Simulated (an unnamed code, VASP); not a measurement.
## One calculation of Ta2Si2O, two programs

```xyz
10
Lattice="4.0081 0.0000 0.0000 -2.0041 3.4711 0.0000 0.0000 0.0000 13.3226" Properties=species:S:1:pos:R:3 pbc="T T T"
Ta    0.0000    0.0000    4.7283
Ta    0.0000    0.0000   11.3896
Ta    0.0000    0.0000    1.9330
Ta    0.0000    0.0000    8.5943
Si    0.0000    2.3141    3.3307
Si    0.0000    2.3141    9.9920
Si    2.0041    1.1570    3.3307
Si    2.0041    1.1570    9.9920
O     4.0081    0.0000    6.6613
O     4.0081    0.0000    0.0000
```

Alike in both runs: task single point; functional PBE; k mesh 6 × 6 × 2; occupations gaussian, width 0.2 eV; no spin polarisation.

```csv
,VASP,unnamed code
version,VASP 6.6.1,unnamed code
potentials or method,"VASP PAW PBE potentials, release 64 (Ta_sv_GW, Si, O)","scalar-relativistic, plane waves, PAW"
plane-wave cutoff (eV),700,420
valence electrons in the cell,80,80
```

The unnamed code gave:

```
gap on the k mesh at the Fermi level (eV)                     : none
pressure (GPa)                                                : -0.2
traceless stress, the component that is largest in VASP (GPa) : 0.72
rms of the force components (eV/Å)                            : 0.039
```

**Question.** Which values does VASP return?

**Answer.** gap on the k mesh at the Fermi level (eV): none; pressure (GPa): -0.3; traceless stress, the component that is largest in VASP (GPa): 0.87; rms of the force components (eV/Å): 0.026.

Atom by atom the forces differ by 0.013 eV/Å (rms over components). A gap of «none» marks a metal or a gap that the smearing closes. With one functional, cell and mesh, what is left measures potentials, basis and numerics.

Neither program's run includes spin-orbit coupling.

How long it took:

- unnamed code: 4.5 s of wall time on 1 thread of an Intel Xeon 6975P-C (Granite Rapids), started by `dft run input.yaml --threads 1 --pin off --max-ram 2560MiB --backend cpu --events-out ev --progress --plain --runs-dir out`.

Each time is that of a single run on a shared host, so it is rough. A run may also have computed things that aren't shown. The unnamed code was a development build. These times show the scale of the cost.
